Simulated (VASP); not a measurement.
Mg2Ge2N:

```
Mg Ge N
1.0
     4.31777    0.00000    0.00000
    -2.15889    3.73930    0.00000
     0.00000    0.00000    7.74453
Mg Ge N
2 2 1
Direct
  0.00000 0.00000 0.75531
  0.00000 0.00000 0.24469
  0.33333 0.66667 0.50000
  0.66667 0.33333 0.50000
  0.00000 0.00000 0.00000
```

The cell was generated, and may not be a known phase.

```yaml
Program: VASP 6.6.1
Task: relaxation of cell and atoms
Functional: PBE
Potentials_or_basis: VASP PAW PBE potentials, release 64 (Mg, Ge_d, N)
Cutoff: 600 eV
k_mesh: 12 × 12 × 6
Occupations: gaussian, width 0.1 eV
Spin: no spin polarisation
```

At the start: pressure 0.7 GPa; volume 25.01 Å³/atom.

Question: How do energy, volume and symmetry change on relaxing?

Answer: Over 16 steps the energy falls by 11.0 meV/atom and the volume is 25.15 Å³/atom (+0.6 %); space group P6/mmm (No. 191, to 0.1 Å) before and after.

Step by step:
```tsv
step	energy change (eV)	largest force (eV/Å)	pressure (GPa)	volume (Å³)
1	0.0000	0.4136	0.69	125.04
2	-0.0289	0.2090	-0.15	127.00
3	-0.0373	0.0426	-0.81	128.62
4	-0.0486	0.2591	-0.05	126.86
5	-0.0486	0.2544	-0.10	126.89
6	-0.0545	0.0603	0.08	125.73
7	-0.0547	0.0189	0.05	125.47
8	-0.0547	0.0020	0.08	125.36
9	-0.0547	0.0078	0.09	125.40
10	-0.0547	0.0130	0.08	125.43
11	-0.0548	0.0040	-0.03	125.67
12	-0.0548	0.0033	0.00	125.67
13	-0.0549	0.0152	0.00	125.73
14	-0.0549	0.0146	0.01	125.73
15	-0.0549	0.0087	-0.10	125.78
16	-0.0549	0.0091	0.00	125.77
```

Final structure:
```
Mg Ge N
1.0
     4.40231    0.00000    0.00000
    -2.20115    3.81251    0.00000
     0.00000    0.00000    7.49375
Mg Ge N
2 2 1
Direct
  0.00000 0.00000 0.74524
  0.00000 0.00000 0.25476
  0.33333 0.66667 0.50000
  0.66667 0.33333 0.50000
  0.00000 0.00000 0.00000
```

Caveat: an odd number of electrons without spin polarisation forces a metal; a magnetic or distorted state may lie lower.

Timing: the PBE cell relaxation behind this (5 atoms in its input) took 17 min on one MPI rank of Intel Xeon 6975P-C (Granite Rapids). Command: `mpirun -np 1 vasp_std > vasp.out`. The host was shared, so the time is rough.
